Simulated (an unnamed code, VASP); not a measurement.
**Al2Cu: VASP beside the unnamed code**

```
Al Cu
1.0
    -3.11697    3.11697    2.44162
     3.11697   -3.11697    2.44162
     3.11697    3.11697   -2.44162
Al Cu
4 2
Cartesian
  4.1064 0.9895 0.0000
  2.1275 0.9895 2.4416
  -0.9895 2.1275 2.4416
  0.9895 2.1275 0.0000
  0.0000 0.0000 3.6624
  0.0000 0.0000 1.2208
```

Alike in both runs: task single point; functional PBE; k mesh 12 × 12 × 12; occupations gaussian, width 0.15 eV; no spin polarisation.

|  | VASP | unnamed code |
| --- | --- | --- |
| version | VASP 6.6.1 | unnamed code |
| potentials or method | VASP PAW PBE potentials, release 64 (Al, Cu) | scalar-relativistic, plane waves, PAW |
| plane-wave cutoff (eV) | 600 | 420 |
| valence electrons in the cell | 34 | 50 |

|  | VASP | unnamed code | unnamed code less VASP |
| --- | --- | --- | --- |
| gap on the k mesh at the Fermi level (eV) | none | none | - |
| pressure (GPa) | -4.9 | -5.1 | -0.17 |
| traceless stress, the component that is largest in VASP (GPa) | 1.92 | 1.91 | -0.008 |
| rms of the force components (eV/Å) | 0.022 | 0.020 | -0.0020 |

Atom by atom the forces differ by 0.002 eV/Å (rms over components). A gap of «none» marks a metal or a gap that the smearing closes. VASP's potentials hold 34 valence electrons a cell and the unnamed code's 50, so a difference there can come from the potentials and not from the codes.

Run times:

- unnamed code: 13 s of wall time on 2 threads of an Arm Neoverse V2, started by `dft run input.yaml --threads 2 --pin off --max-ram 5120MiB --backend cpu --events-out ev --progress --plain --runs-dir out`.

Each time is that of a single run on a host shared with other jobs, which can slow it. A time includes anything else that the run computed. The unnamed code was a development build.
